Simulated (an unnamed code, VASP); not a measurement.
This is a calculation of ZnO for the unnamed code.

The input input.yaml:

```yaml
crystal:
  lattice:
    - [3.249308, 0.0, 0.0]
    - [-1.624654, 2.8139832727, 0.0]
    - [0.0, 0.0, 5.205709]
  atoms:
    - { symbol: Zn, position: [0.6666666667, 0.3333333333, 0.0] }
    - { symbol: Zn, position: [0.3333333333, 0.6666666667, 0.5] }
    - { symbol: O, position: [0.3333333333, 0.6666666667, 0.87901] }
    - { symbol: O, position: [0.6666666667, 0.3333333333, 0.37901] }
hamiltonian:
  xc: pbesol
  pseudopotentials: { kind: paw }
kpoints:
  mp_grid: { grid: [9, 9, 5] }
scf:
  occupations: { method: gaussian, width: 0.1 }
output:
  forces: true
  stress: true
  eigenvalues: true
```

Potentials or basis: unnamed-code PAW.

Run with:

```sh
$ dft run input.yaml --threads 2 --pin off --max-ram 5632MiB --backend cpu --events-out ev --progress --plain --runs-dir out
```

Question: Set up the same calculation for VASP 6.6.1. Potentials there: VASP PAW PBE potentials, release 64 (Zn, O_h).

Answer: As run (the cutoff follows the program's own potentials):

File INCAR:

```
SYSTEM = ZnO
ALGO = Normal ; EDIFF = 1E-6
ENCUT = 1340 ; GGA = PS
GGA_COMPAT = .False. ; ISIF = 2
ISMEAR = 0 ; LASPH = .True.
LCHARG = .True. ; LELF = .True.
LREAL = .False. ; LVHAR = .True.
LWAVE = .False. ; NBANDS = 26
NELM = 120 ; PREC = Accurate
SIGMA = 0.1
```

KPOINTS

```
k-points
0
Gamma
  9 9 5
  0 0 0
```

POSCAR

```
ZnO
1.0
    3.2493080000      0.0000000000      0.0000000000
   -1.6246540000      2.8139832727      0.0000000000
    0.0000000000      0.0000000000      5.2057090000
Zn O
2 2
Direct
    0.6666666667      0.3333333333      0.0000000000
    0.3333333333      0.6666666667      0.5000000000
    0.3333333333      0.6666666667      0.8790100000
    0.6666666667      0.3333333333      0.3790100000
```

Potentials or basis: VASP PAW PBE potentials, release 64 (Zn, O_h).

Command:

```sh
$ cat potpaw_PBE.64/Zn/POTCAR potpaw_PBE.64/O_h/POTCAR > POTCAR
$ mpirun -np 1 vasp_std > vasp.out
```

Both were run:

|  | VASP | unnamed code | unnamed code less VASP |
| --- | --- | --- | --- |
| gap on the k mesh at the Fermi level (eV) | 0.69 | 0.70 | +0.012 |
| least direct gap on the mesh (eV) | 0.69 | 0.70 | +0.012 |
| pressure (GPa) | -0.6 | -1.4 | -0.80 |
| traceless stress, the component that is largest in VASP (GPa) | 1.13 | 1.10 | -0.030 |
| rms of the force components (eV/Å) | 0.037 | 0.036 | -0.0017 |

VASP's potentials were made for PBE, not for PBEsol. Atom by atom the forces differ by 0.002 eV/Å (rms over components). With one functional, cell and mesh, what is left measures potentials, basis and numerics.

Noted on the unnamed code's run: odd divisions of the mesh miss points on the zone boundary, where band edges often lie, so the gap on the mesh can be too wide.

How long it took:

|  | unnamed code | VASP |
| --- | --- | --- |
| wall time | 5.2 s | not given |
| run on | 2 threads | 1 core |
| processor | Intel Xeon at 2.5 GHz (Skylake/Cascade Lake) | Intel Xeon 6975P-C (Granite Rapids) |
| launch command | `dft run input.yaml --threads 2 --pin off --max-ram 5632MiB --backend cpu --events-out ev --progress --plain --runs-dir out` | `mpirun -np 1 vasp_std > vasp.out` |

Each time is that of a single run on a shared host, so it is rough. A run may also have computed things that aren't shown. The unnamed code was a development build. These times show the scale of the cost.
